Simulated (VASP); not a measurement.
# TiPt3 (Pm-3m) in VASP: a series of runs, part 2 of 2

VASP 6.6.1. Earlier steps stand in the parts before.

## 3. Single point, HSE06

Input file POSCAR:

```
TiPt3
1.0
    4.0046530000      0.0000000000      0.0000000000
    0.0000000000      4.0046530000      0.0000000000
    0.0000000000      0.0000000000      4.0046530000
Pt Ti
3 1
Direct
    0.0000000000      0.5000000000      0.5000000000
    0.5000000000      0.0000000000      0.5000000000
    0.5000000000      0.5000000000      0.0000000000
    0.0000000000      0.0000000000      0.0000000000
```

Input file INCAR.step1:

```
SYSTEM = TiPt3
ALGO     = Normal         ! electronic algorithm
EDIFF    = 1E-5           ! SCF threshold, eV
ENCUT    = 400            ! plane-wave cutoff, eV
GGA      = PE             ! functional
GGA_COMPAT= .False.      
ISIF     = 2              ! what is computed and relaxed
ISMEAR   = -1             ! smearing method
LASPH    = .True.         ! aspherical terms in the spheres
LCHARG   = .False.        ! write CHGCAR
LREAL    = .False.        ! projectors in reciprocal space
LWAVE    = .True.         ! write WAVECAR
NBANDS   = 29             ! bands
NELM     = 120            ! most SCF steps
PREC     = Accurate       ! precision mode
SIGMA    = 0.1            ! smearing width, eV
```

Input file INCAR.step2:

```
SYSTEM = TiPt3
ALGO     = Normal         ! electronic algorithm
EDIFF    = 1E-6           ! SCF threshold, eV
ENCUT    = 400            ! plane-wave cutoff, eV
GGA      = PE             ! functional
GGA_COMPAT= .False.      
HFSCREEN = 0.2079         ! screening, 1/A
ISIF     = 2              ! what is computed and relaxed
ISMEAR   = -1             ! smearing method
ISTART   = 1            
LASPH    = .True.         ! aspherical terms in the spheres
LCHARG   = .False.        ! write CHGCAR
LHFCALC  = .True.         ! exact exchange
LREAL    = .False.        ! projectors in reciprocal space
LWAVE    = .False.        ! write WAVECAR
NBANDS   = 29             ! bands
NELM     = 120            ! most SCF steps
PREC     = Accurate       ! precision mode
PRECFOCK = Normal       
SIGMA    = 0.1            ! smearing width, eV
```

Input file KPOINTS:

```
k-points
0
Gamma
  3 3 3
  0 0 0
```

Potentials or basis: VASP PAW PBE potentials, release 64 (Pt, Ti_sv).

Command:

```sh
cat potpaw_PBE.64/Pt/POTCAR potpaw_PBE.64/Ti_sv/POTCAR > POTCAR
cp INCAR.step1 INCAR
mpirun -np 1 vasp_std > vasp.out
cp INCAR.step2 INCAR
mpirun -np 1 vasp_std > vasp.out
```

OUTCAR:

```text
SYSTEM = TiPt3
   EDIFF = 1E-6
   ENCUT = 400
   GGA = PE
   HFSCREEN = 0.2079
   ISIF = 2
   ISMEAR = -1
   ISTART = 1
   LASPH = .True.
   LHFCALC = .True.
   LREAL = .False.
   NELM = 120
   PREC = Accurate
   PRECFOCK = Normal

 ion  position               nearest neighbor table
   1  0.000  0.500  0.500-   2 2.83   3 2.83   4 2.83   3 2.83   4 2.83   2 2.83   4 2.83   4 2.83
                             2 2.83   3 2.83   3 2.83   2 2.83
   2  0.500  0.000  0.500-   1 2.83   3 2.83   4 2.83   3 2.83   4 2.83   1 2.83   3 2.83   3 2.83
                             1 2.83   4 2.83   4 2.83   1 2.83
   3  0.500  0.500  0.000-   1 2.83   2 2.83   4 2.83   1 2.83   2 2.83   2 2.83   4 2.83   2 2.83
                             1 2.83   4 2.83   1 2.83   4 2.83
   4  0.000  0.000  0.000-   1 2.83   2 2.83   3 2.83   1 2.83   2 2.83   1 2.83   3 2.83   1 2.83
                             2 2.83   3 2.83   2 2.83   3 2.83

  LATTYP: Found a simple cubic cell.
 ALAT       =     4.0046530000

  Lattice vectors:

 A1 = (   4.0046530000,   0.0000000000,   0.0000000000)
 A2 = (   0.0000000000,   4.0046530000,   0.0000000000)
 A3 = (   0.0000000000,   0.0000000000,   4.0046530000)

Analysis of symmetry for initial positions (statically):
=====================================================================
 Subroutine PRICEL returns:
 Original cell was already a primitive cell.

 Routine SETGRP: Setting up the symmetry group for a
 simple cubic supercell.

 Subroutine GETGRP returns: Found 48 space group operations
 (whereof 48 operations were pure point group operations)
 out of a pool of 48 trial point group operations.

The static configuration has the point symmetry O_h .

Analysis of symmetry for dynamics (positions and initial velocities):
=====================================================================
 Subroutine PRICEL returns:
 Original cell was already a primitive cell.

 Routine SETGRP: Setting up the symmetry group for a
 simple cubic supercell.

 Subroutine GETGRP returns: Found 48 space group operations
 (whereof 48 operations were pure point group operations)
 out of a pool of 48 trial point group operations.

The dynamic configuration has the point symmetry O_h .

 Subroutine INISYM returns: Found 48 space group operations
 (whereof 48 operations are pure point group operations),
 and found     1 'primitive' translations

----------------------------------------------------------------------------------------

                                     Primitive cell

  volume of cell :      64.2236

  direct lattice vectors                    reciprocal lattice vectors
     4.004653000  0.000000000  0.000000000     0.249709525  0.000000000  0.000000000
     0.000000000  4.004653000  0.000000000     0.000000000  0.249709525  0.000000000
     0.000000000  0.000000000  4.004653000     0.000000000  0.000000000  0.249709525

  length of vectors
     4.004653000  4.004653000  4.004653000     0.249709525  0.249709525  0.249709525

  position of ions in fractional coordinates (direct lattice)
     0.000000000  0.500000000  0.500000000
     0.500000000  0.000000000  0.500000000
     0.500000000  0.500000000  0.000000000
     0.000000000  0.000000000  0.000000000
[... 37 lines left out ...]
  0.333333  0.000000  0.000000      6.000000
  0.333333  0.333333  0.000000     12.000000
  0.333333  0.333333  0.333333      8.000000
   k-points           NKPTS =      4   k-points in BZ     NKDIM =     27   number of bands    NBANDS=     29
   number of dos      NEDOS =    301   number of ions     NIONS =      4
   total plane-waves  NPLWV =  21952
   dimension x,y,z NGX =    28 NGY =   28 NGZ =   28
   dimension x,y,z NGXF=    56 NGYF=   56 NGZF=   56
   ions per type =               3   1
   NGX,Y,Z   is equivalent  to a cutoff of  11.62, 11.62, 11.62 a.u.
   NGXF,Y,Z  is equivalent  to a cutoff of  23.25, 23.25, 23.25 a.u.
 SYSTEM =  TiPt3
   PREC   = accura    normal or accurate (medium, high low for compatibility)
   ISTART =      1    job   : 0-new  1-cont  2-samecut
   ICHARG =      0    charge: 1-file 2-atom 10-const
   ISPIN  =      1    spin polarized calculation?
   LNONCOLLINEAR =      F non collinear calculations
   LSORBIT =      F    spin-orbit coupling
   LASPH  =      T    aspherical Exc in radial PAW
   ENCUT  =  400.0 eV  29.40 Ry    5.42 a.u.   6.53  6.53  6.53*2*pi/ulx,y,z
   NELM   =    120;   NELMIN=  2; NELMDL=  0     # of ELM steps
   EDIFF  = 0.1E-05   stopping-criterion for ELM
   LREAL  =      F    real-space projection
   EDIFFG = 0.1E-04   stopping-criterion for IOM
   NSW    =      0    number of steps for IOM
   IBRION =     -1    ionic relax: 0-MD 1-quasi-New 2-CG
   NFREE  =      0    steps in history (QN), initial steepest desc. (CG)
   ISIF   =      2    stress and relaxation
   ISYM   =      3    0-nonsym 1-usesym 2-fastsym
   POTIM  = 0.5000    time-step for ionic-motion
   TEBEG  =    0.0;   TEEND  =   0.0 temperature during run
   PSTRESS=    0.0 pullay stress
   NELECT =      42.0000    total number of electrons
   NUPDOWN=      -1.0000    fix difference up-down
   EMIN   =  10.00;   EMAX   =-10.00  energy-range for DOS
   EFERMI =   0.00;   METHOD = LEGACY
   ISMEAR =    -1;   SIGMA  =   0.10  broadening in eV -4-tet -1-fermi 0-gaus
   EFERMI_NEDOS =   21; number of points for ismear=-14 and -15
   IALGO  =     38    algorithm
   IMIX   =      1    mixing-type and parameters
     AMIX     =   0.40;   BMIX     =  1.00
     AMIX_MAG =   1.60;   BMIX_MAG =  1.00
  volume/ion in A,a.u.               =      16.06       108.35
  Fermi-wavevector in a.u.,A,eV,Ry     =   1.420997  2.685294 27.473310  2.019231
  Thomas-Fermi vector in A             =   2.541853
   LORBIT       =      0    0 simple, 1 ext, 2 COOP (PROOUT), +10 PAW based schemes
   GGA     = PE    functional components
   LHFCALC =     T    Hartree Fock is set to
   PRECFOCK=normal    Normal, Fast or Accurate (Low or Medium for compatibility)
   ENCUT4O =  -1.0   cutoff for four orbital integrals eV
   NKREDX  =     1    reduce k-point grid by
   NKREDY  =     1    reduce k-point grid by
   NKREDZ  =     1    reduce k-point grid by
   AEXX    =    0.2500 exact exchange contribution
   HFSCREEN=    0.2079 screening length (either q_TF or 0.3 A-1)
   HFSCREENC=   0.2079 screening length for correlation (either q_TF or 0.3 A-1)
   ENCUTFOCK=  -1.0 apply spherical cutoff to Coloumb kernel
   IVDW    =     0    specifies the selected vdW correction
   LEPSILON=     F    determine dielectric tensor
   LRPA    =     F    only Hartree local field effects (RPA)
 non-spin polarized calculation
  energy-cutoff  :      400.00
  volume of cell :       64.22
 maximum number of plane-waves:      1189
 NGX is ok and might be reduce to    28

 number of electron      41.9999979 magnetization

 Free energy of the ion-electron system (eV)
  ---------------------------------------------------
  ext. energy  EPLUGINS =         0.00000000
  ---------------------------------------------------
  free energy    TOTEN  =       -33.91850290 eV

  energy without entropy =      -33.85979860  energy(sigma->0) =      -33.88915075

 E-fermi :  10.3015     XC(G=0): -10.4507

 val. band max:       10.0309158983   @ k =   0.0000   0.0000   0.0000
 cond. band min:      10.5249500973   @ k =   0.3333   0.0000   0.0000
 fundamental gap:      0.4940341990
 Fermi energy:        10.3015394616

 k-point     1 :       0.0000    0.0000    0.0000
  band No.  band energies     occupation
      1     -53.4730      2.00000
      2     -27.9966      2.00000
      3     -27.9966      2.00000
      4     -27.9966      2.00000
      5      -0.2481      2.00000
      6       2.6007      2.00000
[... 117 lines left out ...]
     28      13.4410      0.00000
     29      16.7746      0.00000

------------------------ aborting loop because EDIFF is reached ----------------------------------------

  FORCE on cell =-STRESS in cart. coord.  units (eV):
  Direction    XX          YY          ZZ          XY          YZ          ZX
  --------------------------------------------------------------------------------------
  -------------------------------------------------------------------------------------
  Total       -5.8326383     -5.8326383     -5.8326383     -0.0000000      0.0000000     -0.0000000
  in kB     -145.5060173   -145.5060173   -145.5060173     -0.0000000      0.0000000     -0.0000000
  external PRESSURE =    -145.5060173 kB  Pullay stress =       0.0000000 kB

 VOLUME and BASIS-vectors are now :
 -----------------------------------------------------------------------------
  energy-cutoff  :      400.00
  volume of cell :       64.22
      direct lattice vectors                 reciprocal lattice vectors
     4.004653000  0.000000000  0.000000000     0.249709525  0.000000000  0.000000000
     0.000000000  4.004653000  0.000000000     0.000000000  0.249709525  0.000000000
     0.000000000  0.000000000  4.004653000     0.000000000  0.000000000  0.249709525

 POSITION                                       TOTAL-FORCE (eV/Angst)
 -----------------------------------------------------------------------------------
      0.00000      2.00233      2.00233         0.000000      0.000000      0.000000
      2.00233      0.00000      2.00233         0.000000      0.000000      0.000000
      2.00233      2.00233      0.00000         0.000000      0.000000      0.000000
      0.00000      0.00000      0.00000         0.000000      0.000000      0.000000
 -----------------------------------------------------------------------------------
    total drift:                                0.000001     -0.000004     -0.000002

  FREE ENERGIE OF THE ION-ELECTRON SYSTEM (eV)
  ---------------------------------------------------
  free  energy   TOTEN  =       -33.9185029050 eV

  energy  without entropy=      -33.8597985951  energy(sigma->0) =      -33.88915075
```

Run time: 21 min. Hardware: 1 thread of Intel Xeon (Emerald Rapids), shared host; peak memory 0.27 GiB.

Results:

| Item | Value |
| --- | --- |
| Free energy | -33.9185 eV |
| Pressure | -14.6 GPa |
| Band gap on the k mesh | zero (bands 21 and 22 overlap by 1.39 eV) |

Levels at points of the mesh, in eV from the Fermi level:
```
           k point  band 19  band 20  band 21  band 22  band 23  band 24
(0.00, 0.00, 0.00)    -0.27    -0.27     1.61     1.61     1.70     1.70
```

Caveat: the k points lie up to 0.52 Å⁻¹ apart, too coarse for converged energies and pressures of a metal; the PAW data sets were made with another functional, which shifts forces and pressure a little; spin-orbit coupling is left out, which moves the levels of the heavy elements.

The gap in the log of VASP goes by the Fermi energy; the results here count the filled bands.